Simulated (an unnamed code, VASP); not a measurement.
# C in VASP and in the unnamed code

INCAR

```
PREC = Accurate
ENCUT = 520
EDIFF = 1E-7
ISMEAR = 0
SIGMA = 0.15
LREAL = False
LASPH = True
NELM = 80
ALGO = Normal
ISIF = 2
LWAVE = False
LCHARG = True
GGA = PE
IVDW = 12
LELF = True
LVHAR = True
NBANDS = 16
```

File KPOINTS:

```
Automatic mesh
0
Gamma
  18 18 6
```

The input POSCAR:

```
C
1.0
    2.4649495834     -0.3697424375      0.0000000000
   -1.5526811355      2.3195801770      0.0000000000
    0.0000000000      0.0000000000      6.2691553491
C
4
Direct
    0.0000000000      0.0000000000      0.0025000000
    0.0000000000      0.0000000000      0.5025000000
    0.3333333333      0.6666666667      0.0025000000
    0.6666666667      0.3333333333      0.5025000000
```

Input for the unnamed code:

```yaml
crystal:
  lattice:
    - [2.4649495834, -0.3697424375, 0.0]
    - [-1.5526811355, 2.319580177, 0.0]
    - [0.0, 0.0, 6.2691553491]
  atoms:
    - { symbol: C, position: [0.0, 0.0, 0.0025] }
    - { symbol: C, position: [0.0, 0.0, 0.5025] }
    - { symbol: C, position: [0.3333333333, 0.6666666667, 0.0025] }
    - { symbol: C, position: [0.6666666667, 0.3333333333, 0.5025] }
basis:
  ecutwfc: 520.0
kpoints:
  mp_grid: { grid: [18, 18, 6] }
hamiltonian:
  xc: pbe
  pseudopotentials: { kind: paw, paw: { folder: soft_1 } }
  dispersion: d3bj
scf:
  occupations: { method: gaussian, width: 0.15 }
output:
  forces: true
  stress: true
  eigenvalues: true
```

Change from the starting cell: engineering shear strain xy -0.3000, normal strain along z -0.0700.

Alike in both runs: task single point; functional PBE; dispersion D3(BJ); k mesh 18 × 18 × 6; occupations gaussian, width 0.15 eV; no spin polarisation.

|  | VASP | unnamed code |
| --- | --- | --- |
| version | VASP 6.6.1 | unnamed code |
| potentials or method | VASP PAW PBE potentials, release 64 (C) | scalar-relativistic, plane waves, PAW |
| plane-wave cutoff (eV) | 520 | 520 |
| valence electrons in the cell | 16 | 16 |

|  | VASP | unnamed code | unnamed code less VASP |
| --- | --- | --- | --- |
| gap on the k mesh at the Fermi level (eV) | 0.15 | 0.15 | 0.000 |
| least direct gap on the mesh (eV) | 0.20 | 0.21 | +0.004 |
| pressure (GPa) | 39.7 | 39.1 | -0.65 |
| traceless stress, the component that is largest in VASP (GPa) | 152.35 | 151.87 | -0.478 |
| rms of the force components (eV/Å) | 3.045 | 3.002 | -0.0434 |

Atom by atom the forces differ by 0.050 eV/Å (rms over components). Both programs put the cell under a high pressure, so it lies far from rest at this level.

Run times:

- unnamed code: 12 s of wall time on 2 threads of an Arm Neoverse V1, started by `dft run input.yaml --threads 2 --pin off --max-ram 4096MiB --backend cpu --events-out ev --progress --plain --runs-dir out`.

Each time is that of a single run on a host shared with other jobs, which can slow it. A time includes anything else that the run computed. The unnamed code was a development build. These times show the scale of the cost.
